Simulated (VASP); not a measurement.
The system is PbO.

```
Pb O
1.0
     4.19686    0.00000    0.00000
    -2.09843    3.63459    0.00000
     0.00000    0.00000    5.62229
Pb O
2 2
Direct
  0.33333 0.66667 0.98047
  0.66667 0.33333 0.48047
  0.33333 0.66667 0.39453
  0.66667 0.33333 0.89453
```

Base run:

```yaml
Program: VASP 6.6.1
Functional: PBE
Potentials_or_basis: VASP PAW PBE potentials, release 64 (Pb_d, O)
Cutoff: 600 eV
k_mesh: 6 × 6 × 4
Occupations: gaussian, width 0.01 eV
Spin: no spin polarisation
```

Its results: band gap on the k mesh 1.88 eV (least direct gap 2.08 eV).

Task: The run is repeated on the same cell with these changes: functional from PBE to r2SCAN; cutoff from 600 eV to 520 eV; further incar settings from ALGO = Normal; EDIFF = 1e-06; NBANDS = 28 to ALGO = Normal; EDIFF = 1e-08. What comes out?

Result: Band gap on the k mesh 2.04 eV (least direct gap 2.33 eV).

Caveats: the structure was generated, so it needn't be the stable form of PbO; spin-orbit coupling is left out, which moves the levels of the heavy elements.

A k mesh can miss the band edges.

Timing: of two timed runs behind this (inputs of 4 atoms), the shorter took 34 s of wall time and the longer 31 min, on one MPI rank of Intel Xeon 6975P-C (Granite Rapids) or Intel Xeon 8481C. For example: PBE single point, 34 s. Launch command: `mpirun -np 1 vasp_std > vasp.out`. The hosts were shared, so the times are rough.
